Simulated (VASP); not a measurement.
# Sb (Im-3m) in VASP: electric field gradients with PBEsol+D3(BJ)

Aim: the electric field gradients of Sb with PBEsol+D3(BJ).

All numbers are computed with VASP 6.6.1; they aren't measurements. Logs are shortened: lines on timing, memory, paths and dates and some standing lists are left out, and cuts for length are marked.

**1. The cell of the first run**

Symmetry: Im-3m, No. 229, cubic system. The conventional cell has a = 3.792 Å, b = 3.792 Å, c = 3.792 Å, α = 90.00°, β = 90.00°, γ = 90.00°. Within 4.3 Å of Sb (site symmetry m-3m) lie 14 Sb at 3.28 to 3.79 Å.

**2. Electric field gradients, PBEsol+D3(BJ), non-collinear spin, zero start, spin-orbit coupling**

File INCAR:

```
SYSTEM = Sb
PREC = Accurate
ENCUT = 520
EDIFF = 1E-8
ISMEAR = -1
SIGMA = 0.05
LREAL = .False.
LASPH = .True.
NELM = 150
ALGO = Normal
ISIF = 2
LWAVE = .False.
LCHARG = .False.
MAGMOM = 0 0 0
LORBIT = 11
LSORBIT = .True.
GGA_COMPAT = .False.
LORBMOM = .True.
GGA = PS
IVDW = 12
LEFG = .True.
NBANDS = 16
```

File KPOINTS:

```
regular mesh
0
Gamma
  17 17 17
  0 0 0
```

File POSCAR:

```
Sb
1.0
   -1.8959232765      1.8959232765      1.8959232765
    1.8959232765     -1.8959232765      1.8959232765
    1.8959232765      1.8959232765     -1.8959232765
Sb
1
Direct
    0.0000000000      0.0000000000      0.0000000000
```

Potentials or basis: VASP PAW PBE potentials, release 64 (Sb).

Launch:

```
$ cat potpaw_PBE.64/Sb/POTCAR > POTCAR
$ mpirun -np 1 vasp_ncl > vasp.out
```

OUTCAR:

```text
SYSTEM = Sb
   PREC = Accurate
   ENCUT = 520
   EDIFF = 1E-8
   ISMEAR = -1
   LREAL = .False.
   LASPH = .True.
   NELM = 150
   ISIF = 2
   LORBIT = 11
   LSORBIT = .True.
   GGA = PS
   IVDW = 12
 IVDW          = 12

 ion  position               nearest neighbor table
   1  0.000  0.000  0.000-

  LATTYP: Found a body centered cubic cell.
 ALAT       =     3.7918465530

  Lattice vectors:

 A1 = (  -1.8959232765,   1.8959232765,   1.8959232765)
 A2 = (   1.8959232765,  -1.8959232765,   1.8959232765)
 A3 = (   1.8959232765,   1.8959232765,  -1.8959232765)

Analysis of symmetry for initial positions (statically):
=====================================================================
 Subroutine PRICEL returns:
 Original cell was already a primitive cell.

 Routine SETGRP: Setting up the symmetry group for a
 body centered cubic supercell.

 Subroutine GETGRP returns: Found 48 space group operations
 (whereof 48 operations were pure point group operations)
 out of a pool of 48 trial point group operations.

The static configuration has the point symmetry O_h .

Analysis of symmetry for dynamics (positions and initial velocities):
=====================================================================
 Subroutine PRICEL returns:
 Original cell was already a primitive cell.

 Routine SETGRP: Setting up the symmetry group for a
 body centered cubic supercell.

 Subroutine GETGRP returns: Found 48 space group operations
 (whereof 48 operations were pure point group operations)
 out of a pool of 48 trial point group operations.

The dynamic configuration has the point symmetry O_h .

Analysis of structural, dynamic, and magnetic symmetry:
=====================================================================
 Subroutine PRICEL returns:
 Original cell was already a primitive cell.

 Routine SETGRP: Setting up the symmetry group for a
 body centered cubic supercell.

 Subroutine GETGRP returns: Found 48 space group operations
 (whereof 48 operations were pure point group operations)
 out of a pool of 48 trial point group operations.

The overall configuration has the point symmetry O_h .

 Subroutine INISYM returns: Found 48 space group operations
 (whereof 48 operations are pure point group operations),
 and found     1 'primitive' translations

----------------------------------------------------------------------------------------

                                     Primitive cell

  volume of cell :      27.2598

  direct lattice vectors                    reciprocal lattice vectors
    -1.895923277  1.895923277  1.895923277     0.000000000  0.263723752  0.263723752
     1.895923277 -1.895923277  1.895923277     0.263723752  0.000000000  0.263723752
     1.895923277  1.895923277 -1.895923277     0.263723752  0.263723752  0.000000000

  length of vectors
     3.283835442  3.283835442  3.283835442     0.372961707  0.372961707  0.372961707

  position of ions in fractional coordinates (direct lattice)
     0.000000000  0.000000000  0.000000000

  ion indices of the primitive-cell ions
   primitive index   ion index
                 1           1

----------------------------------------------------------------------------------------

 KPOINTS: regular mesh

Automatic generation of k-mesh.
 Grid dimensions read from file:
 generate k-points for:   17   17   17

 Generating k-lattice:

  Cartesian coordinates                     Fractional coordinates (reciprocal lattice)
     0.000000000  0.015513162  0.015513162     0.058823529  0.000000000  0.000000000
     0.015513162  0.000000000  0.015513162     0.000000000  0.058823529  0.000000000
     0.015513162  0.015513162  0.000000000     0.000000000  0.000000000  0.058823529

  Length of vectors
     0.021938924  0.021938924  0.021938924

  Shift w.r.t. Gamma in fractional coordinates (k-lattice)
     0.000000000  0.000000000  0.000000000

 Subroutine IBZKPT returns following result:
 ===========================================

[... 86 lines left out ...]

 Free energy of the ion-electron system (eV)
  ---------------------------------------------------
  ext. energy  EPLUGINS =         0.00000000
  ---------------------------------------------------
  free energy    TOTEN  =        -4.44002385 eV

  energy without entropy =       -4.43295761  energy(sigma->0) =       -4.43649073

 E-fermi :   8.1523     XC(G=0): -10.2753

 val. band max:        8.1453959382   @ k =  -0.4706  -0.4706   0.1176
 cond. band min:       8.1699352301   @ k =  -0.4118   0.4118   0.2941
 fundamental gap:      0.0245392918
 Fermi energy:         8.1522712010

 k-point     1 :       0.0000    0.0000    0.0000
  band No.  band energies     occupation
      1      -4.6114      1.00000
      2      -4.6114      1.00000
      3      12.6956      0.00000
      4      12.6956      0.00000
      5      13.9423      0.00000
      6      13.9423      0.00000
[... 433 lines left out ...]
      3       6.9580      1.00000
      4       6.9580      1.00000
      5       9.0991      0.00000
      6       9.0991      0.00000
[... 8 lines left out ...]
     15      20.8074      0.00000
     16      20.8074      0.00000

 [... further k-points ...]

------------------------ aborting loop because EDIFF is reached ----------------------------------------

 Edisp (eV)   -0.49954

 E8    (eV) :    -0.3424

  FORCE on cell =-STRESS in cart. coord.  units (eV):
  Direction    XX          YY          ZZ          XY          YZ          ZX
  --------------------------------------------------------------------------------------
  -------------------------------------------------------------------------------------
  Total      -1.01395    -1.01395    -1.01395     0.00000    -0.00000     0.00000
  in kB     -59.59448   -59.59448   -59.59448     0.00000    -0.00000     0.00000
  external pressure =      -59.59 kB  Pullay stress =        0.00 kB

 VOLUME and BASIS-vectors are now :
 -----------------------------------------------------------------------------
  energy-cutoff  :      520.00
  volume of cell :       27.26
      direct lattice vectors                 reciprocal lattice vectors
    -1.895923277  1.895923277  1.895923277     0.000000000  0.263723752  0.263723752
     1.895923277 -1.895923277  1.895923277     0.263723752  0.000000000  0.263723752
     1.895923277  1.895923277 -1.895923277     0.263723752  0.263723752  0.000000000

 POSITION                                       TOTAL-FORCE (eV/Angst)
 -----------------------------------------------------------------------------------
      0.00000      0.00000      0.00000         0.000000      0.000000      0.000000
 -----------------------------------------------------------------------------------
    total drift:                               -0.000000      0.000000      0.000000

  FREE ENERGIE OF THE ION-ELECTRON SYSTEM (eV)
  ---------------------------------------------------
  free  energy   TOTEN  =        -4.9395610451 eV

  energy  without entropy=       -4.9324947962  energy(sigma->0) =       -4.93602792

 Electric field gradients (V/A^2)
---------------------------------------------------------------------
 ion       V_xx      V_yy      V_zz      V_xy      V_xz      V_yz
---------------------------------------------------------------------
   1      -0.000    -0.000     0.000    -0.000    -0.000    -0.000
---------------------------------------------------------------------

 Electric field gradients after diagonalization (V/A^2)
 (convention: |V_zz| > |V_xx| > |V_yy|)
----------------------------------------------------------------------
 ion       V_xx      V_yy      V_zz     asymmetry (V_yy - V_xx)/ V_zz
----------------------------------------------------------------------
   1       0.000     0.000    -0.000       0.000
----------------------------------------------------------------------

           NMR quadrupolar parameters

 Cq : quadrupolar parameter    Cq=e*Q*V_zz/h
 eta: asymmetry parameters     (V_yy - V_xx)/ V_zz
 Q  : nuclear electric quadrupole moment in mb (millibarn)
----------------------------------------------------------------------
 ion       Cq(MHz)       eta       Q (mb)
----------------------------------------------------------------------
   1      -0.000       0.000       1.000
----------------------------------------------------------------------

 orbital moment (x)

 # of ion     p       d       tot
 ----------------------------------------
  1         0.000  -0.000   0.000
 ----------------------------------------
            0.000  -0.000   0.000

 orbital moment (y)

 # of ion     p       d       tot
 ----------------------------------------
  1         0.000   0.000   0.000
 ----------------------------------------
            0.000   0.000   0.000

 orbital moment (z)

 # of ion     p       d       tot
 ----------------------------------------
  1         0.000  -0.000  -0.000
 ----------------------------------------
            0.000  -0.000  -0.000

 Spin-Orbit-Coupling matrix elements

 Ion:    1  E_soc:     -0.1402213
 l=   1
     0.0000000    -0.0231654    -0.0231654
    -0.0231654     0.0000000    -0.0231654
    -0.0231654    -0.0231654     0.0000000
 l=   2
     0.0000000    -0.0000519     0.0000000    -0.0000519    -0.0001529
    -0.0000519     0.0000000    -0.0001146    -0.0000519    -0.0000382
     0.0000000    -0.0001146     0.0000000    -0.0001146     0.0000000
    -0.0000519    -0.0000519    -0.0001146     0.0000000    -0.0000382
    -0.0001529    -0.0000382     0.0000000    -0.0000382     0.0000000
 l=   3
     0.0000000     0.0000000     0.0000000     0.0000000     0.0000000     0.0000000     0.0000000
     0.0000000     0.0000000     0.0000000     0.0000000     0.0000000     0.0000000     0.0000000
     0.0000000     0.0000000     0.0000000     0.0000000     0.0000000     0.0000000     0.0000000
     0.0000000     0.0000000     0.0000000     0.0000000     0.0000000     0.0000000     0.0000000
     0.0000000     0.0000000     0.0000000     0.0000000     0.0000000     0.0000000     0.0000000
     0.0000000     0.0000000     0.0000000     0.0000000     0.0000000     0.0000000     0.0000000
     0.0000000     0.0000000     0.0000000     0.0000000     0.0000000     0.0000000     0.0000000

 total charge

# of ion       s       p       d       tot
------------------------------------------
    1        1.246   1.048   0.037   2.331

 magnetization (x)

# of ion       s       p       d       tot
------------------------------------------
    1       -0.000  -0.000  -0.000  -0.000

 magnetization (y)

# of ion       s       p       d       tot
------------------------------------------
    1       -0.000  -0.000  -0.000  -0.000

 magnetization (z)

# of ion       s       p       d       tot
------------------------------------------
    1        0.000  -0.000   0.000  -0.000
```

Wall time 3.2 min (1 thread of Oxide Virtual Turin-like, shared host); peak memory 0.24 GiB.

Results:

| Quantity | Value |
| --- | --- |
| Free energy | -4.9396 eV |
| Pressure | -6.0 GPa |
| Net moment | 0.00 μB per cell |
| Valence electrons inside the program's atomic spheres | Sb 2.33 |
| Dispersion energy per atom | -0.500 eV |

Moments on the atoms (μB; x, y, z):
```
Sb  0.00 0.00 0.00
```

Caveat: three body term missing; without QUAD_EFG the Cq values of the log hold for a quadrupole moment of 1 mb, not for the nuclei; the PAW data sets were made with another functional, which shifts forces and pressure a little.
